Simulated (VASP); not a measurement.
# Mn in VASP: further runs, part 3 of 3

VASP 6.6.1. The steps go on from the part before.

**4. Single point, revPBE (10.44 Å³/atom)**

This run uses another cell than the first one, of 10.44 Å³/atom.

File INCAR:

```
  ALGO = Normal
  EDIFF = 1E-6
  ENCUT = 520
  GGA = RE
  ISIF = 2
  ISMEAR = -1
  LASPH = T
  LCHARG = T
  LELF = T
  LREAL = F
  LVHAR = T
  LWAVE = F
  NBANDS = 20
  NELM = 100
  PREC = Accurate
  SIGMA = 0.1
```

File KPOINTS:

```
k-points
0
Gamma
  16 16 9
```

File POSCAR:

```
Mn
1.0
   -1.3602435347      1.6548415791      1.2133114688
    1.6548415791     -1.3602435347      1.2133114688
    2.7728474957      2.7728474957     -0.6737546108
Mn
2
Direct
    0.0416895037      0.9583104963      0.0000000000
    0.7083104963      0.2916895037      0.5000000000
```

Potentials or basis: VASP PAW PBE potentials, release 64 (Mn_pv).

Started as:

```
$ cat potpaw_PBE.64/Mn_pv/POTCAR > POTCAR
$ mpirun -np 1 vasp_std > vasp.out
```

OUTCAR:

```text
EDIFF = 1E-6
   ENCUT = 520
   GGA = RE
   ISIF = 2
   ISMEAR = -1
   LASPH = T
   LREAL = F
   NELM = 100
   PREC = Accurate

 ion  position               nearest neighbor table
   1  0.042  0.958  0.000-   2 2.44   2 2.44   2 2.45   2 2.45   2 2.45   2 2.45
   2  0.708  0.292  0.500-   1 2.44   1 2.44   1 2.45   1 2.45   1 2.45   1 2.45

  LATTYP: Found a base centered monoclinic cell.
 ALAT       =     2.4621281236
 B/A-ratio  =     1.7318246840
 C/A-ratio  =     1.6160239824
 COS(beta)  =    -0.0001222374

  Lattice vectors:

 A1 = (  -1.3602435347,   1.6548415791,   1.2133114688)
 A2 = (   1.6548415791,  -1.3602435347,   1.2133114688)
 A3 = (   2.7728474957,   2.7728474957,  -0.6737546108)

Analysis of symmetry for initial positions (statically):
=====================================================================
 Subroutine PRICEL returns:
 Original cell was already a primitive cell.

 Routine SETGRP: Setting up the symmetry group for a
 base centered monoclinic supercell.

 Subroutine GETGRP returns: Found  4 space group operations
 (whereof  2 operations were pure point group operations)
 out of a pool of  4 trial point group operations.

The static configuration has the point symmetry C_2 .
 The point group associated with its full space group is C_2h.

Analysis of symmetry for dynamics (positions and initial velocities):
=====================================================================
 Subroutine PRICEL returns:
 Original cell was already a primitive cell.

 Routine SETGRP: Setting up the symmetry group for a
 base centered monoclinic supercell.

 Subroutine GETGRP returns: Found  4 space group operations
 (whereof  2 operations were pure point group operations)
 out of a pool of  4 trial point group operations.

The dynamic configuration has the point symmetry C_2 .
 The point group associated with its full space group is C_2h.

 Subroutine INISYM returns: Found  4 space group operations
 (whereof  2 operations are pure point group operations),
 and found     1 'primitive' translations

----------------------------------------------------------------------------------------

                                     Primitive cell

  volume of cell :      20.8859

  direct lattice vectors                    reciprocal lattice vectors
    -1.360243535  1.654841579  1.213311469    -0.117201299  0.214464297  0.400287369
     1.654841579 -1.360243535  1.213311469     0.214464297 -0.117201299  0.400287369
     2.772847496  2.772847496 -0.673754611     0.175153252  0.175153252 -0.042528079

  length of vectors
     2.461887050  2.461887050  3.978858096     0.469000060  0.469000060  0.251328392

  position of ions in fractional coordinates (direct lattice)
     0.041689504  0.958310496  0.000000000
     0.708310496  0.291689504  0.500000000

  ion indices of the primitive-cell ions
   primitive index   ion index
                 1           1
                 2           2

----------------------------------------------------------------------------------------

 KPOINTS: k-points

Automatic generation of k-mesh.
 Grid dimensions read from file:
 generate k-points for:   16   16    9

 Generating k-lattice:

  Cartesian coordinates                     Fractional coordinates (reciprocal lattice)
    -0.007325081  0.013404019  0.025017961     0.062500000 -0.000000000  0.000000000
     0.013404019 -0.007325081  0.025017961    -0.000000000  0.062500000  0.000000000
     0.019461472  0.019461472 -0.004725342     0.000000000  0.000000000  0.111111111

  Length of vectors
     0.029312504  0.029312504  0.027925377

  Shift w.r.t. Gamma in fractional coordinates (k-lattice)
     0.000000000  0.000000000  0.000000000

 Subroutine IBZKPT returns following result:
 ===========================================

 Found    617 irreducible k-points:

 Following reciprocal coordinates:
            Coordinates               Weight
  0.000000  0.000000  0.000000      1.000000
  0.062500  0.000000  0.000000      4.000000
  0.125000  0.000000  0.000000      4.000000
  0.187500 -0.000000 -0.000000      4.000000
  0.250000  0.000000  0.000000      4.000000
  0.312500 -0.000000  0.000000      4.000000
[... 16 lines left out ...]
 -0.125000  0.062500 -0.000000      4.000000
 -0.062500  0.062500  0.000000      2.000000
 [... further k-points ...]
   k-points           NKPTS =    617   k-points in BZ     NKDIM =    617   number of bands    NBANDS=     20
   number of dos      NEDOS =    301   number of ions     NIONS =      2
   total plane-waves  NPLWV =   9720
   dimension x,y,z NGX =    18 NGY =   18 NGZ =   30
   dimension x,y,z NGXF=    36 NGYF=   36 NGZF=   60
   ions per type =               2
   NGX,Y,Z   is equivalent  to a cutoff of  12.16, 12.16, 12.53 a.u.
   NGXF,Y,Z  is equivalent  to a cutoff of  24.31, 24.31, 25.07 a.u.
 SYSTEM =  unknown system
   PREC   = accura    normal or accurate (medium, high low for compatibility)
   ISTART =      0    job   : 0-new  1-cont  2-samecut
   ICHARG =      2    charge: 1-file 2-atom 10-const
   ISPIN  =      1    spin polarized calculation?
   LNONCOLLINEAR =      F non collinear calculations
   LSORBIT =      F    spin-orbit coupling
   LASPH  =      T    aspherical Exc in radial PAW
   ENCUT  =  520.0 eV  38.22 Ry    6.18 a.u.   4.58  4.58  7.40*2*pi/ulx,y,z
   NELM   =    100;   NELMIN=  2; NELMDL= -5     # of ELM steps
   EDIFF  = 0.1E-05   stopping-criterion for ELM
   LREAL  =      F    real-space projection
   EDIFFG = 0.1E-04   stopping-criterion for IOM
   NSW    =      0    number of steps for IOM
   IBRION =     -1    ionic relax: 0-MD 1-quasi-New 2-CG
   NFREE  =      0    steps in history (QN), initial steepest desc. (CG)
   ISIF   =      2    stress and relaxation
   ISYM   =      2    0-nonsym 1-usesym 2-fastsym
   POTIM  = 0.5000    time-step for ionic-motion
   TEBEG  =    0.0;   TEEND  =   0.0 temperature during run
   PSTRESS=    0.0 pullay stress
   NELECT =      26.0000    total number of electrons
   NUPDOWN=      -1.0000    fix difference up-down
   EMIN   =  10.00;   EMAX   =-10.00  energy-range for DOS
   EFERMI =   0.00;   METHOD = LEGACY
   ISMEAR =    -1;   SIGMA  =   0.10  broadening in eV -4-tet -1-fermi 0-gaus
   EFERMI_NEDOS =   21; number of points for ismear=-14 and -15
   IALGO  =     38    algorithm
   IMIX   =      4    mixing-type and parameters
     AMIX     =   0.40;   BMIX     =  1.00
     AMIX_MAG =   1.60;   BMIX_MAG =  1.00
  volume/ion in A,a.u.               =      10.44        70.47
  Fermi-wavevector in a.u.,A,eV,Ry     =   1.761089  3.327976 42.197594  3.101436
  Thomas-Fermi vector in A             =   2.829727
   LORBIT       =      0    0 simple, 1 ext, 2 COOP (PROOUT), +10 PAW based schemes
   GGA     = RE    functional components
   LHFCALC =     F    Hartree Fock is set to
   AEXX    =    0.0000 exact exchange contribution
   IVDW    =     0    specifies the selected vdW correction
   LEPSILON=     F    determine dielectric tensor
   LRPA    =     F    only Hartree local field effects (RPA)
 non-spin polarized calculation
  energy-cutoff  :      520.00
  volume of cell :       20.89
 maximum number of plane-waves:       578
   NGX =  9   NGY =  9   NGZ = 15

 number of electron      26.0000003 magnetization

 Free energy of the ion-electron system (eV)
  ---------------------------------------------------
  ext. energy  EPLUGINS =         0.00000000
  ---------------------------------------------------
  free energy    TOTEN  =       -17.03934612 eV

  energy without entropy =      -16.94871895  energy(sigma->0) =      -16.99403253

 E-fermi :  10.8698     XC(G=0): -14.1040

 val. band max:       10.8676309445   @ k =  -0.1250  -0.0000   0.1111
 cond. band min:      10.8764258850   @ k =  -0.3125   0.4375   0.4444
 fundamental gap:      0.0087949404
 Fermi energy:        10.8697956494

 k-point     1 :       0.0000    0.0000    0.0000
  band No.  band energies     occupation
      1     -37.4985      2.00000
      2     -36.7809      2.00000
      3     -36.7807      2.00000
      4     -36.6665      2.00000
      5     -36.6664      2.00000
      6     -36.6488      2.00000
[... 12 lines left out ...]
     19      20.5057      0.00000
     20      31.7679      0.00000
[... 507 lines left out ...]
 k-point    24 :      -0.0625    0.0625    0.0000
  band No.  band energies     occupation
      1     -37.4878      2.00000
      2     -36.8041      2.00000
      3     -36.7885      2.00000
      4     -36.6908      2.00000
      5     -36.6699      2.00000
      6     -36.6528      2.00000
[... 12 lines left out ...]
     19      20.5041      0.00000
     20      31.5441      0.00000

 [... further k-points ...]

------------------------ aborting loop because EDIFF is reached ----------------------------------------

  FORCE on cell =-STRESS in cart. coord.  units (eV):
  Direction    XX          YY          ZZ          XY          YZ          ZX
  --------------------------------------------------------------------------------------
  -------------------------------------------------------------------------------------
  Total        1.5582218      1.5582218      1.5545947      0.0006462      0.0008594      0.0008594
  in kB      119.5325467    119.5325467    119.2543131      0.0495721      0.0659279      0.0659250
  external PRESSURE =     119.4398022 kB  Pullay stress =       0.0000000 kB

 VOLUME and BASIS-vectors are now :
 -----------------------------------------------------------------------------
  energy-cutoff  :      520.00
  volume of cell :       20.89
      direct lattice vectors                 reciprocal lattice vectors
    -1.360243535  1.654841579  1.213311469    -0.117201299  0.214464297  0.400287369
     1.654841579 -1.360243535  1.213311469     0.214464297 -0.117201299  0.400287369
     2.772847496  2.772847496 -0.673754611     0.175153252  0.175153252 -0.042528079

 POSITION                                       TOTAL-FORCE (eV/Angst)
 -----------------------------------------------------------------------------------
      1.52914     -1.23455      1.21331         0.000015     -0.000015      0.000000
      0.90565      2.16180      0.87643        -0.000015      0.000015     -0.000000
 -----------------------------------------------------------------------------------
    total drift:                                0.000000      0.000000      0.000000

  FREE ENERGIE OF THE ION-ELECTRON SYSTEM (eV)
  ---------------------------------------------------
  free  energy   TOTEN  =       -17.0393461155 eV

  energy  without entropy=      -16.9487189470  energy(sigma->0) =      -16.99403253
```

OSZICAR:

```text
N       E                     dE             d eps       ncg     rms          rms(c)
DAV:   1     0.243320171486E+03    0.24332E+03   -0.14591E+04 24776   0.184E+03
DAV:   2    -0.110636963216E+02   -0.25438E+03   -0.24647E+03 24724   0.459E+02
DAV:   3    -0.201345342782E+02   -0.90708E+01   -0.89948E+01 26488   0.102E+02
DAV:   4    -0.202266663714E+02   -0.92132E-01   -0.92124E-01 26628   0.101E+01
DAV:   5    -0.202285677574E+02   -0.19014E-02   -0.19014E-02 26904   0.148E+00    0.188E+01
DAV:   6    -0.171496726608E+02    0.30789E+01   -0.14591E+01 25676   0.509E+01    0.250E+00
DAV:   7    -0.170599359235E+02    0.89737E-01   -0.49998E-01 26048   0.942E+00    0.982E-01
DAV:   8    -0.170405808363E+02    0.19355E-01   -0.54898E-03 26468   0.877E-01    0.284E-01
DAV:   9    -0.170393679757E+02    0.12129E-02   -0.12490E-03 26568   0.402E-01    0.439E-02
DAV:  10    -0.170393544734E+02    0.13502E-04   -0.32883E-05 26696   0.683E-02    0.118E-02
DAV:  11    -0.170393478689E+02    0.66045E-05   -0.65262E-07 15548   0.107E-02    0.322E-03
DAV:  12    -0.170393458105E+02    0.20584E-05   -0.15117E-07 12896   0.507E-03    0.591E-04
DAV:  13    -0.170393461155E+02   -0.30502E-06   -0.28267E-08 12632   0.228E-03
   1 F= -.17039346E+02 E0= -.16994033E+02  d E =-.906272E-01
```

It took 4.1 min on 1 thread of Intel Xeon 8259CL, shared host; peak memory 0.3 GiB.

What came out:

| Quantity | Value |
| --- | --- |
| Free energy | -17.0393 eV |
| Pressure | 11.9 GPa |
| Band gap on the k mesh | zero (bands 13 and 14 overlap by 2.04 eV) |

Caveat: the cell stands under pressure; the PAW data sets were made with another functional, which shifts forces and pressure a little; the run has no spin polarisation. Spin polarisation is off, so any magnetic state and its effect on volume and gap are missing.

**5. Single point, revPBE (10.88 Å³/atom)**

This run uses another cell than the first one, of 10.88 Å³/atom.

File INCAR:

```
ALGO = Normal
EDIFF = 1E-7
ENCUT = 520
GGA = RE
ISIF = 2
ISMEAR = -1
LASPH = True
LCHARG = True
LELF = True
LREAL = False
LVHAR = True
LWAVE = False
NBANDS = 20
NELM = 60
PREC = Accurate
SIGMA = 0.1
```

KPOINTS is that of step 4.

File POSCAR:

```
Mn
1.0
   -1.3788793235      1.6775134591      1.2299342394
    1.6775134591     -1.3788793235      1.2299342394
    2.8108364286      2.8108364286     -0.6829852731
Mn
2
Direct
    0.0416895037      0.9583104963      0.0000000000
    0.7083104963      0.2916895037      0.5000000000
```

Started as:

```
$ cat potpaw_PBE.64/Mn_pv/POTCAR > POTCAR
$ mpirun -np 1 vasp_std > vasp.out
```

Wall time 5.1 min (1 thread of Intel Xeon 8259CL, shared host); peak memory 0.31 GiB.

It converged, with:

```yaml
Free_energy: -17.0711 eV
Pressure: 0.0 GPa
Band_gap_on_the_k_mesh: zero (bands 13 and 14 overlap by 1.92 eV)
```

Levels at points of the mesh, in eV from the Fermi level:
| k point | band 10 | band 11 | band 12 | band 13 | band 14 | band 15 | band 16 | band 17 |
| --- | --- | --- | --- | --- | --- | --- | --- | --- |
| (0.00, 0.00, 0.00) | -0.93 | -0.93 | -0.47 | -0.47 | 0.04 | 0.04 | 0.71 | 1.58 |
| (0.50, 0.00, 0.00) | -1.36 | -1.14 | -0.91 | -0.41 | 1.77 | 1.92 | 1.98 | 3.51 |
| (0.50, 0.50, 0.00) | -1.36 | -1.14 | -0.91 | -0.41 | 1.77 | 1.92 | 1.98 | 3.51 |

Caveat: the PAW data sets were made with another functional, which shifts forces and pressure a little; the run has no spin polarisation.

**6. Overview**

| cell | gap on the mesh (eV) | pressure (GPa) |
| --- | --- | --- |
| a = 2.392, b = 2.392, c = 3.865 Å, angles 90.0, 90.0, 120.0°, 2 atoms | none | 45.3 |
| a = 2.427, b = 2.427, c = 3.923 Å, angles 90.0, 90.0, 120.0°, 2 atoms | none | 26.8 |
| a = 2.462, b = 2.462, c = 3.979 Å, angles 90.0, 90.0, 120.0°, 2 atoms | none | 11.9 |
| a = 2.496, b = 2.496, c = 4.033 Å, angles 90.0, 90.0, 120.0°, 2 atoms | none | 0.0 |

Alike in all rows: task single point; level revPBE; potentials or basis VASP PAW PBE potentials, release 64 (Mn_pv); no spin polarisation; k mesh 16 × 16 × 9; cutoff (eV) 520; smearing fermi-dirac 0.1 eV.

Caveats: the PAW data sets were made with another functional, which shifts forces and pressure a little; the run has no spin polarisation; the cell stands under pressure (at least some runs).

Total energies depend on the potentials used, so only differences within one code and one set of settings carry meaning.
